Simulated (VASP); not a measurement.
Runs of VASP 6.6.1 on Sc. The structure is that of space group P6_3/mmc (No. 194), or close to it. The cells are those of the table. 

```csv
task,cell,k mesh,cutoff (eV),gap on the mesh (eV),pressure (GPa)
relaxation of cell and atoms,"relaxed from a = 5.160, b = 5.160, c = 4.625 Å, angles 90.0, 90.0, 120.0°, 4 atoms",6 × 6 × 4,600,none,-0.1
single point,"a = 3.576, b = 3.576, c = 9.739 Å, angles 90.0, 90.0, 120.0°, 4 atoms",6 × 6 × 2,520,none,(a)
single point,"a = 5.086, b = 5.086, c = 4.824 Å, angles 90.0, 90.0, 120.0°, 4 atoms",6 × 6 × 4,520,none,0.2
single point,"a = 5.160, b = 5.160, c = 4.625 Å, angles 90.0, 90.0, 120.0°, 4 atoms",6 × 6 × 2,520,none,0.3
```

Alike in all rows: level r2SCAN; potentials or basis VASP PAW PBE potentials, release 64 (Sc_sv); no spin polarisation; smearing gaussian 0.1 eV.

Question: Fill in the values left out.

Answer: (a) 18.5.

Caveats: some runs use coarse meshes; the PAW data sets were made with another functional, which shifts forces and pressure a little; atoms lie so close that the PAW spheres overlap strongly, which falsifies energies and pressures (at least some runs); the stress differs along the axes, from -7 to 31 GPa (at least some runs).

A gap of «none» marks levels without a gap at the run's occupations.

Wall time of the runs with 4 atoms in the input: r2SCAN single point (3 runs), 4.8 to 7.6 min each; r2SCAN cell relaxation, 21 min. They ran on one MPI rank of AMD EPYC 7R43 (Zen 3). Launch command: `mpirun -np 1 vasp_std > vasp.out`. Each time covers all that its run computed. The hosts were shared with other jobs.
